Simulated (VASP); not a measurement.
# Pd (Fm-3m) in VASP: notebook, part 2 of 2

VASP 6.6.1. The steps go on from the part before.

### 5 Single point, r2SCAN (6.73 Å³/atom)

This run uses another cell than the first one, of 6.73 Å³/atom.

Input file POSCAR:

```
Pd
1.0
    0.0000000000      1.4982110828      1.4982110828
    1.4982110828      0.0000000000      1.4982110828
    1.4982110828      1.4982110828      0.0000000000
Pd
1
Direct
    0.0000000000      0.0000000000      0.0000000000
```

Input file INCAR.step1:

```
ALGO     = Normal         # electronic algorithm
EDIFF    = 1E-5           # SCF threshold, eV
ENCUT    = 550            # plane-wave cutoff, eV
GGA      = PE             # functional
GGA_COMPAT= F            
ISMEAR   = -1             # smearing method
LASPH    = T              # aspherical terms in the spheres
LCHARG   = F              # write CHGCAR
LREAL    = F              # projectors in reciprocal space
LWAVE    = T              # write WAVECAR
NBANDS   = 11             # bands
NELM     = 120            # most SCF steps
PREC     = Accurate       # precision mode
SIGMA    = 0.08           # smearing width, eV
```

Input file INCAR.step2:

```
ALGO     = Normal         # electronic algorithm
EDIFF    = 1E-6           # SCF threshold, eV
ENCUT    = 550            # plane-wave cutoff, eV
GGA_COMPAT= F            
ISIF     = 2              # what is computed and relaxed
ISMEAR   = -1             # smearing method
ISTART   = 1            
LASPH    = T              # aspherical terms in the spheres
LCHARG   = F              # write CHGCAR
LMIXTAU  = T            
LREAL    = F              # projectors in reciprocal space
LWAVE    = F              # write WAVECAR
METAGGA  = R2SCAN         # meta-GGA
NBANDS   = 11             # bands
NELM     = 120            # most SCF steps
PREC     = Accurate       # precision mode
SIGMA    = 0.08           # smearing width, eV
```

Input file KPOINTS:

```
k-points
0
Gamma
  19 19 19
```

Potentials or basis: VASP PAW PBE potentials, release 64 (Pd).

Launch:

```bash
> cat potpaw_PBE.64/Pd/POTCAR > POTCAR
> cp INCAR.step1 INCAR
> mpirun -np 1 vasp_std > vasp.out
> cp INCAR.step2 INCAR
> mpirun -np 1 vasp_std > vasp.out
```

OUTCAR:

```text
EDIFF = 1E-6
   ENCUT = 550
   ISIF = 2
   ISMEAR = -1
   ISTART = 1
   LASPH = T
   LREAL = F
   METAGGA = R2SCAN
   NELM = 120
   PREC = Accurate

 ion  position               nearest neighbor table
   1  0.000  0.000  0.000-

  LATTYP: Found a face centered cubic cell.
 ALAT       =     2.9964221656

  Lattice vectors:

 A1 = (   0.0000000000,   1.4982110828,   1.4982110828)
[... 513 lines left out ...]
      9      54.4989      0.00000
     10      58.8786      0.00000
     11      59.0327      0.00000

 [... further k-points ...]

------------------------ aborting loop because EDIFF is reached ----------------------------------------

  FORCE on cell =-STRESS in cart. coord.  units (eV):
  Direction    XX          YY          ZZ          XY          YZ          ZX
  --------------------------------------------------------------------------------------
  -------------------------------------------------------------------------------------
  Total       48.4151670     48.4151670     48.4151670      0.0000000      0.0000000      0.0000000
  in kB    11533.0189310  11533.0189310  11533.0189310      0.0000000      0.0000000      0.0000000
  external PRESSURE =   11533.0189310 kB  Pullay stress =       0.0000000 kB

 VOLUME and BASIS-vectors are now :
 -----------------------------------------------------------------------------
  energy-cutoff  :      550.00
  volume of cell :        6.73
      direct lattice vectors                 reciprocal lattice vectors
     0.000000000  1.498211083  1.498211083    -0.333731345  0.333731345  0.333731345
     1.498211083  0.000000000  1.498211083     0.333731345 -0.333731345  0.333731345
     1.498211083  1.498211083  0.000000000     0.333731345  0.333731345 -0.333731345

 POSITION                                       TOTAL-FORCE (eV/Angst)
 -----------------------------------------------------------------------------------
      0.00000      0.00000      0.00000        -0.000000      0.000000      0.000000
 -----------------------------------------------------------------------------------
    total drift:                                0.000000      0.000000     -0.000000

  FREE ENERGIE OF THE ION-ELECTRON SYSTEM (eV)
  ---------------------------------------------------
  free  energy   TOTEN  =        -9.1852341183 eV

  energy  without entropy=       -9.1708109105  energy(sigma->0) =       -9.17802251
```

OUTCAR.step1:

```text
EDIFF = 1E-5
   ENCUT = 550
   GGA = PE
   ISMEAR = -1
   LASPH = T
   LREAL = F
[... 551 lines left out ...]

 POSITION                                       TOTAL-FORCE (eV/Angst)
 -----------------------------------------------------------------------------------
      0.00000      0.00000      0.00000         0.000000     -0.000000      0.000000
 -----------------------------------------------------------------------------------
    total drift:                                0.000000      0.000000     -0.000000

  FREE ENERGIE OF THE ION-ELECTRON SYSTEM (eV)
  ---------------------------------------------------
  free  energy   TOTEN  =         8.5904921403 eV

  energy  without entropy=        8.6056782258  energy(sigma->0) =        8.59808518
```

OSZICAR.step1:

```text
N       E                     dE             d eps       ncg     rms          rms(c)
DAV:   1     0.583528066762E+02    0.58353E+02   -0.57151E+03  4920   0.995E+02
DAV:   2     0.800851296347E+01   -0.50344E+02   -0.48695E+02  5253   0.224E+02
DAV:   3     0.751901968908E+01   -0.48949E+00   -0.48859E+00  6873   0.224E+01
DAV:   4     0.751844262676E+01   -0.57706E-03   -0.57700E-03  6305   0.701E-01
DAV:   5     0.751844179527E+01   -0.83148E-06   -0.83436E-06  6838   0.216E-02    0.720E+01
DAV:   6     0.821940262861E+01    0.70096E+00   -0.85468E-02  5817   0.295E+00    0.441E+01
DAV:   7     0.858802730256E+01    0.36862E+00   -0.14535E-01  5919   0.344E+00    0.706E-01
DAV:   8     0.859053123588E+01    0.25039E-02   -0.60381E-03  6503   0.832E-01    0.123E-01
DAV:   9     0.859050277355E+01   -0.28462E-04   -0.91992E-05  6635   0.935E-02    0.701E-02
DAV:  10     0.859049034559E+01   -0.12428E-04   -0.40689E-05  6514   0.560E-02    0.805E-03
DAV:  11     0.859049214025E+01    0.17947E-05   -0.72055E-07  3794   0.843E-03
   1 F= 0.85904921E+01 E0= 0.85980852E+01  d E =-.151861E-01
```

It took 60 s on 1 thread of Intel Xeon 8481C, shared host; peak memory 0.13 GiB.

The run converged, but its numbers aren't listed here, since they failed a check.

Caveat: the cell stands under pressure; the PAW data sets were made with another functional, which shifts forces and pressure a little.

### 6 Single point, r2SCAN (9.57 Å³/atom)

Input file POSCAR:

```
Pd
1.0
    0.0000000000      1.6848535557      1.6848535557
    1.6848535557      0.0000000000      1.6848535557
    1.6848535557      1.6848535557      0.0000000000
Pd
1
Direct
    0.0000000000      0.0000000000      0.0000000000
```

Input file INCAR.step1:

```
SYSTEM = Pd
PREC     = Accurate       ! precision mode
ENCUT    = 550            ! plane-wave cutoff, eV
ISMEAR   = -1             ! smearing method
SIGMA    = 0.08           ! smearing width, eV
LREAL    = .False.        ! projectors in reciprocal space
LASPH    = .True.         ! aspherical terms in the spheres
NELM     = 120            ! most SCF steps
NBANDS   = 11             ! bands
GGA      = PE             ! functional
ALGO     = Normal         ! electronic algorithm
EDIFF    = 1E-5           ! SCF threshold, eV
LWAVE    = .True.         ! write WAVECAR
LCHARG   = .False.        ! write CHGCAR
GGA_COMPAT= .False.
```

Input file INCAR.step2:

```
SYSTEM = Pd
PREC     = Accurate       ! precision mode
ENCUT    = 550            ! plane-wave cutoff, eV
EDIFF    = 1E-6           ! SCF threshold, eV
ISMEAR   = -1             ! smearing method
SIGMA    = 0.08           ! smearing width, eV
LREAL    = .False.        ! projectors in reciprocal space
LASPH    = .True.         ! aspherical terms in the spheres
NELM     = 120            ! most SCF steps
ALGO     = Normal         ! electronic algorithm
ISIF     = 2              ! what is computed and relaxed
LWAVE    = .False.        ! write WAVECAR
LCHARG   = .False.        ! write CHGCAR
METAGGA  = R2SCAN         ! meta-GGA
LMIXTAU  = .True.       
NBANDS   = 11             ! bands
ISTART   = 1            
GGA_COMPAT= .False.
```

Input file KPOINTS:

```
Automatic mesh
0
Gamma
  19 19 19
  0 0 0
```

Potentials or basis: VASP PAW PBE potentials, release 64 (Pd).

Launch:

```bash
> cat potpaw_PBE.64/Pd/POTCAR > POTCAR
> cp INCAR.step1 INCAR
> mpirun -np 1 vasp_std > vasp.out
> cp INCAR.step2 INCAR
> mpirun -np 1 vasp_std > vasp.out
```

OUTCAR:

```text
SYSTEM = Pd
   PREC = Accurate
   ENCUT = 550
   EDIFF = 1E-6
   ISMEAR = -1
   LREAL = .False.
   LASPH = .True.
   NELM = 120
   ISIF = 2
   METAGGA = R2SCAN
   ISTART = 1

 ion  position               nearest neighbor table
   1  0.000  0.000  0.000-

  LATTYP: Found a face centered cubic cell.
 ALAT       =     3.3697071114

  Lattice vectors:

 A1 = (   0.0000000000,   1.6848535557,   1.6848535557)
 A2 = (   1.6848535557,   0.0000000000,   1.6848535557)
 A3 = (   1.6848535557,   1.6848535557,   0.0000000000)

Analysis of symmetry for initial positions (statically):
=====================================================================
 Subroutine PRICEL returns:
 Original cell was already a primitive cell.

 Routine SETGRP: Setting up the symmetry group for a
 face centered cubic supercell.

 Subroutine GETGRP returns: Found 48 space group operations
 (whereof 48 operations were pure point group operations)
 out of a pool of 48 trial point group operations.

The static configuration has the point symmetry O_h .

Analysis of symmetry for dynamics (positions and initial velocities):
=====================================================================
 Subroutine PRICEL returns:
 Original cell was already a primitive cell.

 Routine SETGRP: Setting up the symmetry group for a
 face centered cubic supercell.

 Subroutine GETGRP returns: Found 48 space group operations
 (whereof 48 operations were pure point group operations)
 out of a pool of 48 trial point group operations.

The dynamic configuration has the point symmetry O_h .

 Subroutine INISYM returns: Found 48 space group operations
 (whereof 48 operations are pure point group operations),
 and found     1 'primitive' translations

----------------------------------------------------------------------------------------

                                     Primitive cell

  volume of cell :       9.5657

  direct lattice vectors                    reciprocal lattice vectors
     0.000000000  1.684853556  1.684853556    -0.296761697  0.296761697  0.296761697
     1.684853556  0.000000000  1.684853556     0.296761697 -0.296761697  0.296761697
     1.684853556  1.684853556  0.000000000     0.296761697  0.296761697 -0.296761697

  length of vectors
     2.382742749  2.382742749  2.382742749     0.514006337  0.514006337  0.514006337

  position of ions in fractional coordinates (direct lattice)
     0.000000000  0.000000000  0.000000000

  ion indices of the primitive-cell ions
   primitive index   ion index
                 1           1

----------------------------------------------------------------------------------------

 KPOINTS: Automatic mesh

Automatic generation of k-mesh.
 Grid dimensions read from file:
 generate k-points for:   19   19   19

 Generating k-lattice:

  Cartesian coordinates                     Fractional coordinates (reciprocal lattice)
    -0.015619037  0.015619037  0.015619037     0.052631579  0.000000000  0.000000000
     0.015619037 -0.015619037  0.015619037     0.000000000  0.052631579  0.000000000
     0.015619037  0.015619037 -0.015619037     0.000000000  0.000000000  0.052631579

  Length of vectors
     0.027052965  0.027052965  0.027052965

  Shift w.r.t. Gamma in fractional coordinates (k-lattice)
     0.000000000  0.000000000  0.000000000

 Subroutine IBZKPT returns following result:
 ===========================================

 Found    220 irreducible k-points:

 Following reciprocal coordinates:
            Coordinates               Weight
  0.000000  0.000000  0.000000      1.000000
  0.052632  0.000000  0.000000      8.000000
  0.105263  0.000000  0.000000      8.000000
  0.157895  0.000000  0.000000      8.000000
  0.210526  0.000000  0.000000      8.000000
  0.263158  0.000000  0.000000      8.000000
[... 16 lines left out ...]
 -0.315789  0.052632  0.000000     24.000000
 -0.263158  0.052632  0.000000     24.000000
 [... further k-points ...]
   k-points           NKPTS =    220   k-points in BZ     NKDIM =    220   number of bands    NBANDS=     11
   number of dos      NEDOS =    301   number of ions     NIONS =      1
   total plane-waves  NPLWV =   5832
   dimension x,y,z NGX =    18 NGY =   18 NGZ =   18
   dimension x,y,z NGXF=    36 NGYF=   36 NGZF=   36
   ions per type =               1
   NGX,Y,Z   is equivalent  to a cutoff of  12.56, 12.56, 12.56 a.u.
   NGXF,Y,Z  is equivalent  to a cutoff of  25.12, 25.12, 25.12 a.u.
 SYSTEM =  Pd
   PREC   = accura    normal or accurate (medium, high low for compatibility)
   ISTART =      1    job   : 0-new  1-cont  2-samecut
   ICHARG =      0    charge: 1-file 2-atom 10-const
   ISPIN  =      1    spin polarized calculation?
   LNONCOLLINEAR =      F non collinear calculations
   LSORBIT =      F    spin-orbit coupling
   LASPH  =      T    aspherical Exc in radial PAW
   ENCUT  =  550.0 eV  40.42 Ry    6.36 a.u.   4.56  4.56  4.56*2*pi/ulx,y,z
   NELM   =    120;   NELMIN=  2; NELMDL=  0     # of ELM steps
   EDIFF  = 0.1E-05   stopping-criterion for ELM
   LREAL  =      F    real-space projection
   EDIFFG = 0.1E-04   stopping-criterion for IOM
   NSW    =      0    number of steps for IOM
   IBRION =     -1    ionic relax: 0-MD 1-quasi-New 2-CG
   NFREE  =      0    steps in history (QN), initial steepest desc. (CG)
   ISIF   =      2    stress and relaxation
   ISYM   =      2    0-nonsym 1-usesym 2-fastsym
   POTIM  = 0.5000    time-step for ionic-motion
   TEBEG  =    0.0;   TEEND  =   0.0 temperature during run
   PSTRESS=    0.0 pullay stress
   NELECT =      10.0000    total number of electrons
   NUPDOWN=      -1.0000    fix difference up-down
   EMIN   =  10.00;   EMAX   =-10.00  energy-range for DOS
   EFERMI =   0.00;   METHOD = LEGACY
   ISMEAR =    -1;   SIGMA  =   0.08  broadening in eV -4-tet -1-fermi 0-gaus
   EFERMI_NEDOS =   21; number of points for ismear=-14 and -15
   IALGO  =     38    algorithm
   IMIX   =      4    mixing-type and parameters
     AMIX     =   0.40;   BMIX     =  1.00
     AMIX_MAG =   1.60;   BMIX_MAG =  1.00
  volume/ion in A,a.u.               =       9.57        64.55
  Fermi-wavevector in a.u.,A,eV,Ry     =   1.661509  3.139797 37.560404  2.760612
  Thomas-Fermi vector in A             =   2.748560
   LORBIT       =      0    0 simple, 1 ext, 2 COOP (PROOUT), +10 PAW based schemes
   METAGGA = R2SCAN    functional components
   LHFCALC =     F    Hartree Fock is set to
   AEXX    =    0.0000 exact exchange contribution
   IVDW    =     0    specifies the selected vdW correction
   LEPSILON=     F    determine dielectric tensor
   LRPA    =     F    only Hartree local field effects (RPA)
 non-spin polarized calculation
  energy-cutoff  :      550.00
  volume of cell :        9.57
 maximum number of plane-waves:       295
   NGX =  9   NGY =  9   NGZ =  9

 number of electron       9.9999996 magnetization

 Free energy of the ion-electron system (eV)
  ---------------------------------------------------
  ext. energy  EPLUGINS =         0.00000000
  ---------------------------------------------------
  free energy    TOTEN  =       -20.00480430 eV

  energy without entropy =      -19.97930994  energy(sigma->0) =      -19.99205712

 E-fermi :  19.1230     XC(G=0): -17.5522

 val. band max:       19.1192797123   @ k =  -0.4737   0.2632   0.0526
 cond. band min:      19.1306208468   @ k =   0.4737   0.1053   0.0000
 fundamental gap:      0.0113411345
 Fermi energy:        19.1230369366

 k-point     1 :       0.0000    0.0000    0.0000
  band No.  band energies     occupation
      1       7.8743      2.00000
      2      13.2172      2.00000
      3      13.2172      2.00000
      4      13.2172      2.00000
      5      16.5175      2.00000
      6      16.5175      2.00000
      7      36.0232      0.00000
      8      40.0177      0.00000
      9      43.8721      0.00000
     10      43.8721      0.00000
     11      43.8721      0.00000
[... 309 lines left out ...]
 k-point    24 :      -0.2632    0.0526    0.0000
  band No.  band energies     occupation
      1       9.8170      2.00000
      2      13.5453      2.00000
      3      13.7447      2.00000
      4      14.0662      2.00000
      5      16.6017      2.00000
      6      17.8057      2.00000
      7      36.1212      0.00000
      8      39.5405      0.00000
      9      40.1561      0.00000
     10      47.9873      0.00000
     11      48.9589      0.00000

 [... further k-points ...]

------------------------ aborting loop because EDIFF is reached ----------------------------------------

  FORCE on cell =-STRESS in cart. coord.  units (eV):
  Direction    XX          YY          ZZ          XY          YZ          ZX
  --------------------------------------------------------------------------------------
  -------------------------------------------------------------------------------------
  Total       16.4989005     16.4989005     16.4989005      0.0000000      0.0000000     -0.0000000
  in kB     2763.4341020   2763.4341020   2763.4341020      0.0000000      0.0000000     -0.0000000
  external PRESSURE =    2763.4341020 kB  Pullay stress =       0.0000000 kB

 VOLUME and BASIS-vectors are now :
 -----------------------------------------------------------------------------
  energy-cutoff  :      550.00
  volume of cell :        9.57
      direct lattice vectors                 reciprocal lattice vectors
     0.000000000  1.684853556  1.684853556    -0.296761697  0.296761697  0.296761697
     1.684853556  0.000000000  1.684853556     0.296761697 -0.296761697  0.296761697
     1.684853556  1.684853556  0.000000000     0.296761697  0.296761697 -0.296761697

 POSITION                                       TOTAL-FORCE (eV/Angst)
 -----------------------------------------------------------------------------------
      0.00000      0.00000      0.00000         0.000000      0.000000      0.000000
 -----------------------------------------------------------------------------------
    total drift:                                0.000000      0.000000     -0.000000

  FREE ENERGIE OF THE ION-ELECTRON SYSTEM (eV)
  ---------------------------------------------------
  free  energy   TOTEN  =       -20.0048043036 eV

  energy  without entropy=      -19.9793099386  energy(sigma->0) =      -19.99205712
```

Run time: 1.8 min. Hardware: 1 thread of Intel Xeon 8481C, shared host; peak memory 0.14 GiB.

Results:

```yaml
Free_energy: -20.0048 eV
Pressure: 276.3 GPa
Band_gap_on_the_k_mesh: zero (bands 5 and 6 overlap by 3.44 eV)
```

Caveat: the cell stands under pressure; the PAW data sets were made with another functional, which shifts forces and pressure a little.

### 7 The runs side by side

```tsv
cell	gap on the mesh (eV)	pressure (GPa)
a = 2.383 Å, angles 60.0°, 1 atom	none	276.3
a = 2.765 Å, angles 60.0°, 1 atom	none	0.6
a = 2.650 Å, angles 60.0°, 1 atom	none	34.8
```

Alike in all rows: task single point; level r2SCAN; potentials or basis VASP PAW PBE potentials, release 64 (Pd); no spin polarisation; k mesh 19 × 19 × 19; cutoff (eV) 550; smearing fermi-dirac 0.08 eV.

Caveats: the PAW data sets were made with another functional, which shifts forces and pressure a little; the cell stands under pressure (at least some runs).

Total energies depend on the potentials used, so only differences within one code and one set of settings carry meaning.
